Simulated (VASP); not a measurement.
Wanted: the native input for a VASP 6.6.1 run.

- Task: single point
- Functional: PBE
- Dispersion: D3(BJ)
- Potentials or basis: VASP PAW PBE potentials, release 64 (C)
- Cutoff: 520 eV
- k mesh: 15 × 15 × 1
- Occupations: gaussian, width 0.1 eV
- Spin: no spin polarisation
- Dipole correction: yes
- Further INCAR settings: ALGO = Normal; EDIFF = 1e-07; NBANDS = 16

The structure of C lies in POSCAR:

```
C
1.0
    2.4657005716      0.0000000000      0.0000000000
   -1.2328502858      2.1353593332      0.0000000000
    0.0000000000      0.0000000000     17.5000000000
C
4
Direct
    0.3333333333      0.6666666667      0.2571428571
    0.6666666667      0.3333333333      0.2571428571
    0.3333333333      0.6666666667      0.4405714286
    0.6666666667      0.3333333333      0.4405714286
```

The input as run:

INCAR

```
  ALGO = Normal
  DIPOL = 0.5 0.5 0.349
  EDIFF = 1E-7
  ENCUT = 520
  GGA = PE
  IDIPOL = 3
  ISIF = 2
  ISMEAR = 0
  IVDW = 12
  LASPH = True
  LCHARG = False
  LDIPOL = True
  LREAL = False
  LWAVE = False
  NBANDS = 16
  NELM = 80
  PREC = Accurate
  SIGMA = 0.1
```

KPOINTS

```
k-points
0
Gamma
  15 15 1
```

Potentials or basis: VASP PAW PBE potentials, release 64 (C).

Run with:

```bash
$ cat potpaw_PBE.64/C/POTCAR > POTCAR
$ mpirun -np 1 vasp_std > vasp.out
```

Results of the run:

```yaml
Largest_force: 0.110 eV/Å
Band_gap_on_the_k_mesh: 0.87 eV, direct
Dispersion_energy_per_atom: -0.124 eV
```

It took 97 s on 1 thread of Intel Xeon 8259CL (shared host), peak memory 0.21 GiB.
